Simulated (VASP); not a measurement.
Input of a VASP 6.6.1 run:

The input INCAR:

```
SYSTEM = H
PREC = Accurate
ENCUT = 520
EDIFF = 1E-7
ISMEAR = 0
SIGMA = 0.1
LREAL = .False.
LASPH = .True.
NELM = 100
ALGO = Normal
ISIF = 2
LWAVE = .False.
LCHARG = .False.
LDIPOL = .True.
IDIPOL = 3
DIPOL = 0.5 0.5 0.654
GGA = PE
IVDW = 12
NBANDS = 8
```

The input KPOINTS:

```
regular mesh
0
Gamma
  3 2 1
  0 0 0
```

File POSCAR:

```
H
1.0
    5.7729299510      0.0000000000      0.0000000000
    0.0000000000      9.1481646307      0.0000000000
    0.0000000000      0.0000000000     23.8327546571
H
2
Direct
    0.3197364242      0.1240546582      0.6543748864
    0.1731478589      0.1241818301      0.6540338320
```

Potentials or basis: VASP PAW PBE potentials, release 64 (H).

The run is started by

```console
$ cat potpaw_PBE.64/H/POTCAR > POTCAR
$ mpirun -np 1 vasp_std > vasp.out
```

Task: Predict the dispersion energy per atom.

Result: -0.002 eV.

Task: Predict the largest force.

Result: 2.443 eV/Å.

Task: Estimate the gap between the frontier levels.

Result: 9.50 eV, direct.

Forces on the atoms (eV/Å):
```
H   -2.443  0.003 -0.023
H    2.443 -0.003  0.023
```

The PBE+D3(BJ) single point behind this (2 atoms in its input) took 8.5 min on one MPI rank of AMD EPYC 7R13 (Zen 3). The host was shared, so the time is rough.
